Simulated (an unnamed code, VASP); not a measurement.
**VSi2: VASP beside the unnamed code**

```
CELL_PARAMETERS angstrom
4.53480 0.00000 0.00000
-2.26740 3.92725 0.00000
0.00000 0.00000 6.31890
ATOMIC_POSITIONS crystal
V 0.00000 0.50000 0.16667
V 0.50000 0.50000 0.83333
V 0.50000 0.00000 0.50000
Si 0.83751 0.67501 0.50000
Si 0.16249 0.83751 0.83333
Si 0.67501 0.83751 0.16667
Si 0.16249 0.32499 0.50000
Si 0.83751 0.16249 0.83333
Si 0.32499 0.16249 0.16667
```

Alike in both runs: task single point; functional LDA; k mesh 6 × 6 × 4; occupations gaussian, width 0.1 eV; no spin polarisation.

```csv
,VASP,unnamed code
version,VASP 6.6.1,unnamed code
potentials or method,"VASP PAW LDA potentials, release 64 (V_sv, Si), cutoff 520 eV","scalar-relativistic, plane waves, PAW"
valence electrons in the cell,63,63
```

```csv
,VASP,unnamed code,unnamed code less VASP
gap on the k mesh at the Fermi level (eV),none,none,-
pressure (GPa),-4.4,-4.7,-0.25
"traceless stress, the component that is largest in VASP (GPa)",0.45,0.41,-0.032
rms of the force components (eV/Å),0.054,0.054,-0.0001
```

LDA's correlation is that of Perdew and Zunger in VASP and of Perdew and Wang (1992) in the unnamed code. Atom by atom the forces differ by 0.000 eV/Å (rms over components). A gap of «none» marks a metal or a gap that the smearing closes.

How long it took:

|  | VASP | unnamed code |
| --- | --- | --- |
| wall time | not given | 2 s |
| run on | 1 core | 4 threads |
| processor | Intel Xeon Platinum 8488C (Sapphire Rapids) | Intel Xeon Platinum 8124M (Skylake/Cascade Lake) |
| launch command | `mpirun -np 1 vasp_std > vasp.out` | `dft run input.yaml --threads 4 --pin off --max-ram 10240MiB --backend cpu --events-out ev --progress --plain --runs-dir out` |

Each run was timed once on a host shared with other jobs, which can slow it. A time includes anything else that the run computed. The unnamed code was a development build. These times show the scale of the cost.
